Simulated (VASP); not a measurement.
A run of VASP 6.6.1:

File INCAR:

```
SYSTEM = Na2Be2InSb2Te
PREC = Accurate ; ENCUT = 520
EDIFF = 1E-6 ; ISMEAR = 1
SIGMA = 0.15 ; LREAL = .FALSE.
LASPH = .TRUE. ; NELM = 120
ALGO = Normal ; ISIF = 2
LWAVE = .FALSE. ; LCHARG = .FALSE.
GGA = CA ; NBANDS = 34
GGA_COMPAT = .FALSE.
```

Contents of KPOINTS:

```
Automatic mesh
0
G
  4 4 1
  0 0 0
```

File POSCAR:

```
Na2Be2InSb2Te
1.0
    4.1748850000     -0.0008330000      0.0029160000
   -2.0881630000      3.6282860000     -0.0054600000
    0.0090080000     -0.0142680000     12.8875790000
Sb Be Na In Te
2 2 2 1 1
Direct
    0.6154760073      0.1295184863      0.2654484945
    0.9419197785      0.7529091380      0.5630828138
    0.6088103235      0.0649850362      0.5459880810
    0.9822482435      0.9033004111      0.2585521908
    0.1515161974      0.5143120431      0.1057592215
    0.2139190220      0.4839781533      0.4279480834
    0.5851320736      0.2086292744      0.9008452923
    0.2730407086      0.6542417076      0.7723987549
```

Potentials or basis: VASP PAW LDA potentials, release 64 (Sb, Be, Na_pv, In_d, Te).

Run with:

```bash
$ cat potpaw_LDA.64/Sb/POTCAR potpaw_LDA.64/Be/POTCAR potpaw_LDA.64/Na_pv/POTCAR potpaw_LDA.64/In_d/POTCAR potpaw_LDA.64/Te/POTCAR > POTCAR
$ mpirun -np 1 vasp_std > vasp.out
```

Hardware: 1 thread of Intel Xeon 8481C (shared host).

Question: How long does it take, and how much memory?

Answer: Wall time 89 s on 1 thread of Intel Xeon 8481C, with other jobs on the host, peak memory 0.29 GiB. Counts: scf iterations 14, k points 10.
